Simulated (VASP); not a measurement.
Wanted: the native input for a VASP 6.6.1 run.

* Task: single point
* Functional: r2SCAN
* Potentials or basis: VASP PAW PBE potentials, release 64 (Cs_sv)
* Cutoff: 520 eV
* k mesh: 7 × 7 × 7
* Occupations: gaussian, width 1 eV
* Spin: no spin polarisation
* Dipole correction: no
* Further INCAR settings: ALGO = Normal; EDIFF = 1e-06; NBANDS = 10

Cs:

```
CELL_PARAMETERS angstrom
-3.13489 3.13489 3.13489
3.13489 -3.13489 3.13489
3.13489 3.13489 -3.13489
ATOMIC_POSITIONS crystal
Cs 0.00000 0.00000 0.00000
```

The input as run:

POSCAR

```
Cs
1.0
   -3.1348857123      3.1348857123      3.1348857123
    3.1348857123     -3.1348857123      3.1348857123
    3.1348857123      3.1348857123     -3.1348857123
Cs
1
Direct
    0.0000000000      0.0000000000      0.0000000000
```

INCAR.step1

```
  PREC = Accurate
  ENCUT = 520
  ISMEAR = 0
  SIGMA = 1.0
  LREAL = F
  LASPH = T
  NELM = 60
  NBANDS = 10
  GGA = PE
  ALGO = Normal
  EDIFF = 1E-4
  LWAVE = T
  LCHARG = F
```

INCAR.step2

```
  PREC = Accurate
  ENCUT = 520
  EDIFF = 1E-6
  ISMEAR = 0
  SIGMA = 1.0
  LREAL = F
  LASPH = T
  NELM = 60
  ALGO = Normal
  ISIF = 2
  LWAVE = F
  LCHARG = T
  METAGGA = R2SCAN
  LMIXTAU = T
  LELF = T
  LVHAR = T
  NBANDS = 10
  ISTART = 1
```

KPOINTS

```
regular mesh
0
Gamma
  7 7 7
```

Potentials or basis: VASP PAW PBE potentials, release 64 (Cs_sv).

Launch:

```console
$ cat potpaw_PBE.64/Cs_sv/POTCAR > POTCAR
$ cp INCAR.step1 INCAR
$ mpirun -np 1 vasp_std > vasp.out
$ cp INCAR.step2 INCAR
$ mpirun -np 1 vasp_std > vasp.out
```

Results of the run:

```yaml
Pressure: 0.0 GPa
Band_gap_on_the_k_mesh: zero (an odd number of electrons rules out a gap without spin polarisation)
```

Caveat: so wide a smearing shifts energies and pressures; the PAW data sets were made with another functional, which shifts forces and pressure a little; spin-orbit coupling is left out, which moves the levels of the heavy elements.

Wall time 110 s on 1 thread of AMD EPYC 7R13 Processor (Zen 3) (shared host), peak memory 0.23 GiB.
